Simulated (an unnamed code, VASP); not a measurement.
**Pt3Cl: VASP beside the unnamed code**

```
Pt Cl
1.0
     4.03525    0.00000    0.00000
     0.00000    4.03525    0.00000
     0.00000    0.00000    4.03525
Pt Cl
3 1
Direct
  0.00000 0.50000 0.50000
  0.50000 0.00000 0.50000
  0.50000 0.50000 0.00000
  0.00000 0.00000 0.00000
```

Alike in both runs: task relaxation of cell and atoms; functional PBE; k mesh 12 × 12 × 12; occupations gaussian, width 0.1 eV; no spin polarisation.

|  | VASP | unnamed code |
| --- | --- | --- |
| version | VASP 6.6.1 | unnamed code |
| potentials or method | VASP PAW PBE potentials, release 64 (Pt, Cl) | scalar-relativistic, plane waves, PAW |
| plane-wave cutoff (eV) | 600 | 420 |
| valence electrons in the cell | 37 | 61 |

```tsv
	VASP	unnamed code	unnamed code less VASP
gap on the k mesh at the Fermi level, each at its own relaxed structure (eV)	none	none	-
relaxed volume (Å³/atom)	16.39	16.41	+0.018
relaxed length of the cell vector where the two differ most in proportion (Å)	4.033	4.034	+0.0015
```

A gap of «none» marks a metal or a gap that the smearing closes. VASP's potentials hold 37 valence electrons a cell and the unnamed code's 61, so a difference there can come from the potentials and not from the codes.

Spin-orbit coupling is off throughout.

Cost of the runs:

- unnamed code: 37 s of wall time on 1 thread of an Arm Neoverse V2, started by `dft run input.yaml --threads 1 --pin off --max-ram 2560MiB --backend cpu --events-out ev --progress --plain --runs-dir out`.

Each time is that of a single run on a host shared with other jobs, which can slow it. The unnamed code's time covers its whole relaxation, of 4 steps. The unnamed code was a development build. These times show the scale of the cost.
